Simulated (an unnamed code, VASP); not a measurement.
# GePS4 in VASP and in the unnamed code

File POSCAR:

```
GePS4
1.0
    0.1016051900      5.6938262600     -0.0123298900
    5.4639012900      0.1016051900      0.0006334200
    2.7822430700      2.9076473200     -4.6257716500
S Ge P
4 1 1
Direct
    0.3650320000      0.4316330000      0.7401850000
    0.5704850000      0.1066010000      0.2614120000
    0.8944160000      0.8242660000      0.7393650000
    0.1795550000      0.6421910000      0.2484490000
    0.9853250000      0.9965180000      0.0059800000
    0.2523850000      0.7540230000      0.4903240000
```

INCAR.step1

```
PREC = Accurate
ENCUT = 550
ISMEAR = 1
SIGMA = 0.0142
LREAL = False
LASPH = True
NELM = 120
NBANDS = 30
GGA = PE
ALGO = Normal
EDIFF = 1E-5
LWAVE = True
LCHARG = False
GGA_COMPAT = False
```

Contents of INCAR.step2:

```
PREC = Accurate
ENCUT = 550
EDIFF = 1E-6
ISMEAR = 1
SIGMA = 0.0142
LREAL = False
LASPH = True
NELM = 120
ALGO = Normal
ISIF = 2
LWAVE = False
LCHARG = True
METAGGA = R2SCAN
LMIXTAU = True
LELF = True
LVHAR = True
NBANDS = 30
ISTART = 1
GGA_COMPAT = False
```

The input KPOINTS:

```
Automatic mesh
0
Gamma
  4 4 4
```

Input for the unnamed code:

```yaml
crystal:
  lattice:
    - [0.10160519, 5.69382626, -0.01232989]
    - [5.46390129, 0.10160519, 0.00063342]
    - [2.78224307, 2.90764732, -4.62577165]
  atoms:
    - { symbol: S, position: [0.365032, 0.431633, 0.740185] }
    - { symbol: S, position: [0.570485, 0.106601, 0.261412] }
    - { symbol: S, position: [0.894416, 0.824266, 0.739365] }
    - { symbol: S, position: [0.179555, 0.642191, 0.248449] }
    - { symbol: Ge, position: [0.985325, 0.996518, 0.00598] }
    - { symbol: P, position: [0.252385, 0.754023, 0.490324] }
kpoints:
  mp_grid: { grid: [4, 4, 4], shift: [0.0, 0.0, 0.0] }
magnetization:
  spin_polarized: false
scf:
  occupations: { method: methfessel_paxton, width: 0.0142 }
  lower_state_search: "off"
  max_iter: 200
hamiltonian:
  pseudopotentials: { kind: paw }
  xc: r2scan
basis:
  ecutwfc: 500
  fft_grid_basis: typed
output:
  forces: true
  stress: true
  eigenvalues: true
  populations: true
  elf: true
  write_potential: true
  volumetric_format: npy
  dos:
    e_range: [-12, 8]
    de: 0.05
    projected: { site_lists: { Ge: [Ge], P: [P], S: [S] } }
checkpoint:
  read: saved_state
```

Alike in both runs: task single point; functional r2SCAN; k mesh 4 × 4 × 4; occupations methfessel-paxton of order 1, width 0.0142 eV; no spin polarisation.

|  | VASP | unnamed code |
| --- | --- | --- |
| version | VASP 6.6.1 | unnamed code |
| potentials or method | VASP PAW PBE potentials, release 64 (S, Ge_d, P) | PAW plane waves |
| plane-wave cutoff (eV) | 550 | 500 |
| valence electrons in the cell | 43 | 43 |

```csv
,VASP,unnamed code,unnamed code less VASP
pressure (GPa),-0.3,0.0,+0.37
"traceless stress, the component that is largest in VASP (GPa)",-1.45,-1.44,+0.008
rms of the force components (eV/Å),0.267,0.262,-0.0049
```

VASP's potentials were made for PBE, not for r2SCAN. Atom by atom the forces differ by 0.045 eV/Å (rms over components). With one functional, cell and mesh, what is left measures potentials, basis and numerics.
